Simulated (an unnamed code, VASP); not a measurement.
## MoS2: VASP beside the unnamed code

```
CELL_PARAMETERS angstrom
1.58550 0.91539 6.11500
-1.58550 0.91539 6.11500
0.00000 -1.83078 6.11500
ATOMIC_POSITIONS crystal
Mo 0.00000 0.00000 0.00000
S 0.25000 0.25000 0.25000
S 0.75000 0.75000 0.75000
```

Alike in both runs: functional PBEsol; k mesh 10 × 10 × 10; occupations fermi-dirac, width 0.05 eV; no spin polarisation; Hubbard terms Mo d U = 2.0 eV.

|  | VASP | unnamed code |
| --- | --- | --- |
| version | VASP 6.6.1 | unnamed code |
| potentials or method | VASP PAW PBE potentials, release 64 (Mo_sv, S), cutoff 520 eV | all-electron LAPW, scalar-relativistic |
| task | single point | density of states |

```tsv
	VASP	unnamed code	unnamed code less VASP
gap on the k mesh at the Fermi level (eV)	none	none	-
pressure (GPa)	4.0	2.8	-1.23
traceless stress, the component that is largest in VASP (GPa)	3.23	3.38	+0.144
rms of the force components (eV/Å)	0.403	0.349	-0.0540
```

VASP's potentials were made for PBE, not for PBEsol. The programs project onto different local orbitals, so the same U acts differently, and such runs can settle in different states. Atom by atom the forces differ by 0.054 eV/Å (rms over components). A gap of «none» marks a metal or a gap that the smearing closes. The unnamed code ran all-electron here, and VASP with PAW potentials.

Noted on the unnamed code's run: U is the effective U less J, on atomic orbitals that reach past the spheres.

Time and hardware:

- unnamed code: 27 s of wall time on 2 threads of an Intel Xeon Platinum 8375C (Ice Lake), started by `dft run input.yaml --threads 2 --pin off --max-ram 8192MiB --backend cpu --events-out ev --progress --plain --runs-dir out`.

Each run was timed once on a shared host, so it is rough. A time includes anything else that the run computed. The unnamed code was a development build.
